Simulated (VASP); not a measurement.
Set up this calculation in VASP 6.6.1, as the native input.

| Property | Result |
| --- | --- |
| Task | single point |
| Functional | PBE |
| Potentials or basis | VASP PAW PBE potentials, release 64 (Zr_sv, H) |
| Cutoff | 500 eV |
| k mesh | 6 × 6 × 6 |
| Occupations | gaussian, width 0.1 eV |
| Spin | collinear spin |
| Starting moments | [1.0, 0.0, 0.0, 0.0, 0.0] μB |
| Dipole correction | no |
| Further INCAR settings | ALGO = Normal; EDIFF = 1e-06; NBANDS = 20 |

The structure of ZrH4 lies in POSCAR:

```
ZrH4
1.0
   -2.3607870045      2.3607870045      1.5410314177
    2.3607870045     -2.3607870045      1.5410314177
    2.3607870045      2.3607870045     -1.5410314177
Zr H
1 4
Direct
    0.0000000000      0.0000000000      0.0000000000
    0.7833709556      0.3885472299      0.1719181854
    0.2166290444      0.6114527701      0.8280818146
    0.6114527701      0.7833709556      0.3948237257
    0.3885472299      0.2166290444      0.6051762743
```

The cell was generated, and may not be a known phase.

One way to write it, as run:

INCAR

```
SYSTEM = ZrH4
ALGO     = Normal         ! electronic algorithm
EDIFF    = 1E-6           ! SCF threshold, eV
ENCUT    = 500            ! plane-wave cutoff, eV
GGA      = PE             ! functional
GGA_COMPAT= .False.      
ISIF     = 2              ! what is computed and relaxed
ISMEAR   = 0              ! smearing method
ISPIN    = 2              ! spin polarisation
LASPH    = .True.         ! aspherical terms in the spheres
LCHARG   = .False.        ! write CHGCAR
LMAXMIX  = 4              ! l up to which the mixer works
LORBIT   = 11             ! projections on sites
LREAL    = .False.        ! projectors in reciprocal space
LWAVE    = .False.        ! write WAVECAR
MAGMOM   = 1 0 0 0 0      ! initial moments
NBANDS   = 20             ! bands
NELM     = 200            ! most SCF steps
PREC     = Accurate       ! precision mode
SIGMA    = 0.1            ! smearing width, eV
```

KPOINTS

```
k-points
0
Gamma
  6 6 6
  0 0 0
```

Potentials or basis: VASP PAW PBE potentials, release 64 (Zr_sv, H).

Run with:

```sh
$ cat potpaw_PBE.64/Zr_sv/POTCAR potpaw_PBE.64/H/POTCAR > POTCAR
$ mpirun -np 1 vasp_std > vasp.out
```

Results of the run:

```json
{"Pressure": "-0.7 GPa", "Largest force": "0.046 eV/Å", "Band gap on the k mesh": "zero (filled and empty bands touch)", "Net moment": "0.00 μB per cell", "Valence electrons inside the program's atomic spheres": "Zr 9.72; H 0.56"}
```

Caveat: the k points lie up to 0.41 Å⁻¹ apart.

Run time: 36 s on 1 thread of Intel Xeon 8481C, on a shared host, peak memory 0.19 GiB.
